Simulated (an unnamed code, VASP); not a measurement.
# TiC in VASP and in the unnamed code

```
Ti C
1.0
     0.00000   -2.14678   -2.14678
     0.00000    2.14678   -2.14678
     4.29257    0.00000    0.00000
Ti C
2 2
Direct
  0.50000 0.50000 0.50000
  0.00000 0.00000 0.00000
  0.50000 0.50000 0.00000
  0.00000 0.00000 0.50000
```

Alike in both runs: functional PBEsol; k mesh 12 × 12 × 8; occupations gaussian, width 0.15 eV; no spin polarisation.

The unnamed code relaxed the structure, and its values are those at the end. VASP's run is a single point on that final structure, the one shown.

|  | VASP | unnamed code |
| --- | --- | --- |
| version | VASP 6.6.1 | unnamed code |
| potentials or method | VASP PAW PBE potentials, release 64 (Ti_sv, C) | scalar-relativistic, plane waves, PAW |
| plane-wave cutoff (eV) | 600 | 420 |
| valence electrons in the cell | 32 | 32 |

|  | VASP | unnamed code | unnamed code less VASP |
| --- | --- | --- | --- |
| gap on the k mesh at the Fermi level (eV) | none | none | - |
| pressure (GPa) | 0.2 | 0.0 | -0.15 |

VASP's potentials were made for PBE, not for PBEsol. A gap of «none» marks a metal or a gap that the smearing closes. The functional is the same, so the differences come from potentials, cutoffs and numerics.

Time and hardware:

|  | VASP | unnamed code |
| --- | --- | --- |
| wall time | not given | 80 s |
| run on | 1 core | 1 thread |
| processor | virtual AMD Turin | Intel Xeon 6975P-C (Granite Rapids) |
| launch command | `mpirun -np 1 vasp_std > vasp.out` | `dft run input.yaml --threads 1 --pin off --max-ram 2560MiB --backend cpu --events-out ev --progress --plain --runs-dir out` |

Each run was timed once on a shared host, so it is rough. The unnamed code's time covers its whole relaxation, of 6 steps. The unnamed code was a development build.
